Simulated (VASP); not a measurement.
# ZrIn2Te2 (R-3m) in VASP: single point with PBE

Aim: the single point of ZrIn2Te2 with PBE.

Everything below comes from runs of VASP 6.6.1. Logs are shortened: lines on timing, memory, paths and dates and some standing lists are left out, and cuts for length are marked.

## (1) The cell of the first run

The structure is trigonal, space group R-3m (No. 166). Conventional cell: a = 4.036 Å, b = 4.036 Å, c = 31.251 Å, α = 90.00°, β = 90.00°, γ = 120.00°. Zr (site symmetry -3m) has 6 Te at 2.95 Å and 6 Zr at 4.04 Å and 2 In at 4.13 Å within 4.2 Å. In (site symmetry 3m) has 9 In at 3.17 to 4.04 Å and 3 Te at 3.29 Å and 1 Zr at 4.13 Å within 4.2 Å. Within 4.1 Å of Te (site symmetry 3m) lie 3 Zr at 2.95 Å and 3 In at 3.29 Å and 6 Te at 4.04 Å.

The cell was generated, and may not be a known phase.

## (2) Single point, PBE

Input file INCAR:

```
ALGO = Normal
EDIFF = 1E-6
ENCUT = 500
GGA = PE
GGA_COMPAT = F
ISIF = 2
ISMEAR = 0
LASPH = T
LCHARG = F
LREAL = F
LWAVE = F
NBANDS = 33
NELM = 120
PREC = Accurate
SIGMA = 0.2
```

Input file KPOINTS:

```
k-points
0
Gamma
  4 4 4
```

Input file POSCAR:

```
ZrIn2Te2
1.0
    2.0179838346      1.1650835101     10.4168876821
   -2.0179838346      1.1650835101     10.4168876821
    0.0000000000     -2.3301670203     10.4168876821
Zr In Te
1 2 2
Direct
    0.5000000000      0.5000000000      0.5000000000
    0.3677283257      0.3677283257      0.3677283257
    0.6322716743      0.6322716743      0.6322716743
    0.7752406609      0.7752406609      0.7752406609
    0.2247593391      0.2247593391      0.2247593391
```

Potentials or basis: VASP PAW PBE potentials, release 64 (Zr_sv, In_d, Te).

Command:

```bash
> cat potpaw_PBE.64/Zr_sv/POTCAR potpaw_PBE.64/In_d/POTCAR potpaw_PBE.64/Te/POTCAR > POTCAR
> mpirun -np 1 vasp_std > vasp.out
```

OUTCAR:

```text
EDIFF = 1E-6
   ENCUT = 500
   GGA = PE
   ISIF = 2
   ISMEAR = 0
   LASPH = T
   LREAL = F
   NELM = 120
   PREC = Accurate

 ion  position               nearest neighbor table
   1  0.500  0.500  0.500-   5 2.95   5 2.95   4 2.95   4 2.95   5 2.95   4 2.95
   2  0.368  0.368  0.368-   3 3.17   3 3.17   3 3.17   4 3.29   4 3.29   4 3.29
   3  0.632  0.632  0.632-   2 3.17   2 3.17   2 3.17   5 3.29   5 3.29   5 3.29
   4  0.775  0.775  0.775-   1 2.95   1 2.95   1 2.95   2 3.29   2 3.29   2 3.29
   5  0.225  0.225  0.225-   1 2.95   1 2.95   1 2.95   3 3.29   3 3.29   3 3.29

  LATTYP: Found a trigonal (rhomboedric) cell.
 ALAT       =    10.6743256145
 COS(alpha) =     0.9285200124

  Lattice vectors:

 A1 = (   2.0179838346,   1.1650835101,  10.4168876821)
 A2 = (  -2.0179838346,   1.1650835101,  10.4168876821)
 A3 = (   0.0000000000,  -2.3301670203,  10.4168876821)

Analysis of symmetry for initial positions (statically):
=====================================================================
 Subroutine PRICEL returns:
 Original cell was already a primitive cell.

 Routine SETGRP: Setting up the symmetry group for a
 trigonal (rhombohedral) supercell.

 Subroutine GETGRP returns: Found 12 space group operations
 (whereof 12 operations were pure point group operations)
 out of a pool of 12 trial point group operations.

The static configuration has the point symmetry D_3d.

Analysis of symmetry for dynamics (positions and initial velocities):
=====================================================================
 Subroutine PRICEL returns:
 Original cell was already a primitive cell.

 Routine SETGRP: Setting up the symmetry group for a
 trigonal (rhombohedral) supercell.

 Subroutine GETGRP returns: Found 12 space group operations
 (whereof 12 operations were pure point group operations)
 out of a pool of 12 trial point group operations.

The dynamic configuration has the point symmetry D_3d.

 Subroutine INISYM returns: Found 12 space group operations
 (whereof 12 operations are pure point group operations),
 and found     1 'primitive' translations

----------------------------------------------------------------------------------------

                                     Primitive cell

  volume of cell :     146.9481

  direct lattice vectors                    reciprocal lattice vectors
     2.017983835  1.165083510 10.416887682     0.247772054  0.143051262  0.031999321
    -2.017983835  1.165083510 10.416887682    -0.247772054  0.143051262  0.031999321
     0.000000000 -2.330167020 10.416887682     0.000000000 -0.286102524  0.031999321

  length of vectors
    10.674325614 10.674325614 10.674325614     0.287886455  0.287886455  0.287886455

  position of ions in fractional coordinates (direct lattice)
     0.500000000  0.500000000  0.500000000
     0.367728326  0.367728326  0.367728326
     0.632271674  0.632271674  0.632271674
     0.775240661  0.775240661  0.775240661
     0.224759339  0.224759339  0.224759339

  ion indices of the primitive-cell ions
   primitive index   ion index
                 1           1
                 2           2
                 3           3
                 4           4
                 5           5

----------------------------------------------------------------------------------------

 KPOINTS: k-points

Automatic generation of k-mesh.
 Grid dimensions read from file:
 generate k-points for:    4    4    4

 Generating k-lattice:

  Cartesian coordinates                     Fractional coordinates (reciprocal lattice)
     0.061943014  0.035762816  0.007999830     0.250000000  0.000000000  0.000000000
    -0.061943014  0.035762816  0.007999830     0.000000000  0.250000000  0.000000000
     0.000000000 -0.071525631  0.007999830     0.000000000  0.000000000  0.250000000

  Length of vectors
     0.071971614  0.071971614  0.071971614

  Shift w.r.t. Gamma in fractional coordinates (k-lattice)
     0.000000000  0.000000000  0.000000000

 Subroutine IBZKPT returns following result:
 ===========================================

 Found     13 irreducible k-points:

 Following reciprocal coordinates:
            Coordinates               Weight
  0.000000  0.000000  0.000000      1.000000
  0.250000  0.000000  0.000000      6.000000
  0.500000  0.000000  0.000000      3.000000
  0.250000  0.250000  0.000000      6.000000
  0.500000  0.250000  0.000000     12.000000
 -0.250000  0.250000  0.000000      6.000000
  0.500000  0.500000  0.000000      3.000000
  0.250000  0.250000  0.250000      2.000000
  0.500000  0.250000  0.250000      6.000000
 -0.250000  0.250000  0.250000      6.000000
  0.500000  0.500000  0.250000      6.000000
 -0.250000  0.500000  0.250000      6.000000
  0.500000  0.500000  0.500000      1.000000
   k-points           NKPTS =     13   k-points in BZ     NKDIM =     13   number of bands    NBANDS=     33
   number of dos      NEDOS =    301   number of ions     NIONS =      5
   total plane-waves  NPLWV = 512000
   dimension x,y,z NGX =    80 NGY =   80 NGZ =   80
   dimension x,y,z NGXF=   160 NGYF=  160 NGZF=  160
   ions per type =               1   2   2
   NGX,Y,Z   is equivalent  to a cutoff of  12.46, 12.46, 12.46 a.u.
   NGXF,Y,Z  is equivalent  to a cutoff of  24.92, 24.92, 24.92 a.u.
 SYSTEM =  unknown system
   PREC   = accura    normal or accurate (medium, high low for compatibility)
   ISTART =      0    job   : 0-new  1-cont  2-samecut
   ICHARG =      2    charge: 1-file 2-atom 10-const
   ISPIN  =      1    spin polarized calculation?
   LNONCOLLINEAR =      F non collinear calculations
   LSORBIT =      F    spin-orbit coupling
   LASPH  =      T    aspherical Exc in radial PAW
   ENCUT  =  500.0 eV  36.75 Ry    6.06 a.u.  19.46 19.46 19.46*2*pi/ulx,y,z
   NELM   =    120;   NELMIN=  2; NELMDL= -5     # of ELM steps
   EDIFF  = 0.1E-05   stopping-criterion for ELM
   LREAL  =      F    real-space projection
   EDIFFG = 0.1E-04   stopping-criterion for IOM
   NSW    =      0    number of steps for IOM
   IBRION =     -1    ionic relax: 0-MD 1-quasi-New 2-CG
   NFREE  =      0    steps in history (QN), initial steepest desc. (CG)
   ISIF   =      2    stress and relaxation
   ISYM   =      2    0-nonsym 1-usesym 2-fastsym
   POTIM  = 0.5000    time-step for ionic-motion
   TEBEG  =    0.0;   TEEND  =   0.0 temperature during run
   PSTRESS=    0.0 pullay stress
   NELECT =      50.0000    total number of electrons
   NUPDOWN=      -1.0000    fix difference up-down
   EMIN   =  10.00;   EMAX   =-10.00  energy-range for DOS
   EFERMI =   0.00;   METHOD = LEGACY
   ISMEAR =     0;   SIGMA  =   0.20  broadening in eV -4-tet -1-fermi 0-gaus
   EFERMI_NEDOS =   21; number of points for ismear=-14 and -15
   IALGO  =     38    algorithm
   IMIX   =      4    mixing-type and parameters
     AMIX     =   0.40;   BMIX     =  1.00
     AMIX_MAG =   1.60;   BMIX_MAG =  1.00
  volume/ion in A,a.u.               =      29.39       198.33
  Fermi-wavevector in a.u.,A,eV,Ry     =   1.142905  2.159777 17.772367  1.306232
  Thomas-Fermi vector in A             =   2.279602
   LORBIT       =      0    0 simple, 1 ext, 2 COOP (PROOUT), +10 PAW based schemes
   GGA     = PE    functional components
   LHFCALC =     F    Hartree Fock is set to
   AEXX    =    0.0000 exact exchange contribution
   IVDW    =     0    specifies the selected vdW correction
   LEPSILON=     F    determine dielectric tensor
   LRPA    =     F    only Hartree local field effects (RPA)
 non-spin polarized calculation
 Gauss-broadening in eV      SIGMA  =   0.20
  energy-cutoff  :      500.00
  volume of cell :      146.95
 maximum number of plane-waves:      3773
 NGX is ok and might be reduce to    80

 number of electron      50.0000003 magnetization

 Free energy of the ion-electron system (eV)
  ---------------------------------------------------
  ext. energy  EPLUGINS =         0.00000000
  ---------------------------------------------------
  free energy    TOTEN  =       -22.07694117 eV

  energy without entropy =      -22.02329115  energy(sigma->0) =      -22.05011616

 E-fermi :   7.0362     XC(G=0):  -9.7121

 val. band max:        7.0095122361   @ k =   0.2500   0.0000   0.0000
 cond. band min:       7.0655236171   @ k =   0.5000   0.0000   0.0000
 fundamental gap:      0.0560113810
 Fermi energy:         7.0362007467

 k-point     1 :       0.0000    0.0000    0.0000
  band No.  band energies     occupation
      1     -42.7318      2.00000
      2     -20.7469      2.00000
      3     -20.7357      2.00000
      4     -20.7357      2.00000
      5      -7.8096      2.00000
      6      -7.8096      2.00000
[... 25 lines left out ...]
     32      11.1544      0.00000
     33      11.1544      0.00000

 k-point     2 :       0.2500    0.0000    0.0000
  band No.  band energies     occupation
      1     -42.7293      2.00000
      2     -20.7800      2.00000
      3     -20.7457      2.00000
      4     -20.7361      2.00000
      5      -7.8080      2.00000
      6      -7.8047      2.00000
[... 25 lines left out ...]
     32      10.6378      0.00000
     33      11.0504      0.00000

 k-point     3 :       0.5000    0.0000    0.0000
  band No.  band energies     occupation
      1     -42.7269      2.00000
      2     -20.8237      2.00000
      3     -20.7556      2.00000
      4     -20.7253      2.00000
      5      -7.8039      2.00000
      6      -7.7760      2.00000
[... 25 lines left out ...]
     32      10.7754      0.00000
     33      10.7854      0.00000

 k-point     4 :       0.2500    0.2500    0.0000
  band No.  band energies     occupation
      1     -42.7293      2.00000
      2     -20.7800      2.00000
      3     -20.7457      2.00000
      4     -20.7361      2.00000
      5      -7.8080      2.00000
      6      -7.8047      2.00000
[... 25 lines left out ...]
     32      10.4589      0.00000
     33      10.8392      0.00000

 k-point     5 :       0.5000    0.2500    0.0000
  band No.  band energies     occupation
      1     -42.7269      2.00000
      2     -20.8067      2.00000
      3     -20.7728      2.00000
      4     -20.7254      2.00000
      5      -7.8187      2.00000
      6      -7.7652      2.00000
[... 25 lines left out ...]
     32      10.4447      0.00000
     33      10.9759      0.00000

 k-point     6 :      -0.2500    0.2500    0.0000
  band No.  band energies     occupation
      1     -42.7269      2.00000
      2     -20.8067      2.00000
      3     -20.7728      2.00000
      4     -20.7254      2.00000
      5      -7.8187      2.00000
      6      -7.7651      2.00000
[... 25 lines left out ...]
     32       9.7610      0.00000
     33      11.8634      0.00000

 k-point     7 :       0.5000    0.5000    0.0000
  band No.  band energies     occupation
      1     -42.7269      2.00000
      2     -20.8237      2.00000
      3     -20.7556      2.00000
      4     -20.7253      2.00000
      5      -7.8039      2.00000
      6      -7.7762      2.00000
[... 25 lines left out ...]
     32       9.7545      0.00000
     33       9.8970      0.00000

 k-point     8 :       0.2500    0.2500    0.2500
  band No.  band energies     occupation
      1     -42.7318      2.00000
      2     -20.7469      2.00000
      3     -20.7357      2.00000
      4     -20.7357      2.00000
      5      -7.8096      2.00000
      6      -7.8096      2.00000
[... 25 lines left out ...]
     32      11.0153      0.00000
     33      11.0153      0.00000

 k-point     9 :       0.5000    0.2500    0.2500
  band No.  band energies     occupation
      1     -42.7293      2.00000
      2     -20.7800      2.00000
      3     -20.7457      2.00000
      4     -20.7361      2.00000
      5      -7.8082      2.00000
      6      -7.8047      2.00000
[... 25 lines left out ...]
     32      10.2185      0.00000
     33      10.9731      0.00000

 k-point    10 :      -0.2500    0.2500    0.2500
  band No.  band energies     occupation
      1     -42.7269      2.00000
      2     -20.8237      2.00000
      3     -20.7556      2.00000
      4     -20.7253      2.00000
      5      -7.8039      2.00000
      6      -7.7761      2.00000
[... 25 lines left out ...]
     32      10.1639      0.00000
     33      10.3031      0.00000

 k-point    11 :       0.5000    0.5000    0.2500
  band No.  band energies     occupation
      1     -42.7293      2.00000
      2     -20.7800      2.00000
      3     -20.7457      2.00000
      4     -20.7361      2.00000
      5      -7.8082      2.00000
      6      -7.8047      2.00000
[... 25 lines left out ...]
     32      10.5703      0.00000
     33      10.9043      0.00000

 k-point    12 :      -0.2500    0.5000    0.2500
  band No.  band energies     occupation
      1     -42.7269      2.00000
      2     -20.8067      2.00000
      3     -20.7728      2.00000
      4     -20.7254      2.00000
      5      -7.8187      2.00000
      6      -7.7652      2.00000
[... 25 lines left out ...]
     32      10.4901      0.00000
     33      11.0026      0.00000

 k-point    13 :       0.5000    0.5000    0.5000
  band No.  band energies     occupation
      1     -42.7318      2.00000
      2     -20.7469      2.00000
      3     -20.7357      2.00000
      4     -20.7357      2.00000
      5      -7.8096      2.00000
      6      -7.8096      2.00000
[... 25 lines left out ...]
     32      10.8782      0.00000
     33      11.4890      0.00000

------------------------ aborting loop because EDIFF is reached ----------------------------------------

  FORCE on cell =-STRESS in cart. coord.  units (eV):
  Direction    XX          YY          ZZ          XY          YZ          ZX
  --------------------------------------------------------------------------------------
  -------------------------------------------------------------------------------------
  Total        0.0066643      0.0066643     -0.3070027      0.0000000      0.0000000      0.0000000
  in kB        0.0726609      0.0726609     -3.3472547      0.0000000      0.0000000      0.0000000
  external PRESSURE =      -1.0673109 kB  Pullay stress =       0.0000000 kB

 VOLUME and BASIS-vectors are now :
 -----------------------------------------------------------------------------
  energy-cutoff  :      500.00
  volume of cell :      146.95
      direct lattice vectors                 reciprocal lattice vectors
     2.017983835  1.165083510 10.416887682     0.247772054  0.143051262  0.031999321
    -2.017983835  1.165083510 10.416887682    -0.247772054  0.143051262  0.031999321
     0.000000000 -2.330167020 10.416887682     0.000000000 -0.286102524  0.031999321

 POSITION                                       TOTAL-FORCE (eV/Angst)
 -----------------------------------------------------------------------------------
      0.00000     -0.00000     15.62533         0.000000     -0.000000     -0.000000
      0.00000     -0.00000     11.49175         0.000000     -0.000000      0.033138
      0.00000     -0.00000     19.75891         0.000000      0.000000     -0.033138
      0.00000     -0.00000     24.22678         0.000000     -0.000000      0.029615
      0.00000     -0.00000      7.02388         0.000000      0.000000     -0.029615
 -----------------------------------------------------------------------------------
    total drift:                               -0.000000      0.000000      0.000000

  FREE ENERGIE OF THE ION-ELECTRON SYSTEM (eV)
  ---------------------------------------------------
  free  energy   TOTEN  =       -22.0769411715 eV

  energy  without entropy=      -22.0232911478  energy(sigma->0) =      -22.05011616
```

Wall time 6.2 min (1 thread of Intel Xeon 8481C, shared host); peak memory 0.94 GiB.

What came out:

```
Free energy            : -22.0769 eV
Pressure               : -0.1 GPa
Largest force          : 0.033 eV/Å
Band gap on the k mesh : zero (bands 25 and 26 overlap by 0.48 eV)
```

Forces on the atoms (eV/Å):
```
Zr   0.000  0.000  0.000
In   0.000  0.000  0.033
In   0.000  0.000 -0.033
Te   0.000  0.000  0.030
Te   0.000  0.000 -0.030
```

Levels at points of the mesh, in eV from the Fermi level:
```tsv
k point	band 21	band 22	band 23	band 24	band 25	band 26	band 27	band 28	band 29	band 30
(0.00, 0.00, 0.00)	-2.46	-0.59	-0.59	0.39	0.40	0.40	0.45	2.00	2.65	2.65
(0.50, 0.00, 0.00)	-2.82	-2.78	-2.38	-1.83	-1.13	0.03	0.75	1.41	1.73	2.06
(0.50, 0.50, 0.00)	-3.42	-2.76	-2.75	-1.90	-0.50	0.23	1.00	1.70	1.95	2.02
(0.50, 0.50, 0.50)	-2.33	-1.81	-0.61	-0.61	0.41	0.41	0.73	2.80	2.80	2.93
```

Caveat: the k points lie up to 0.45 Å⁻¹ apart; spin-orbit coupling is left out, which moves the levels of the heavy elements.

The gap in the log of VASP goes by the Fermi energy; the results here count the filled bands.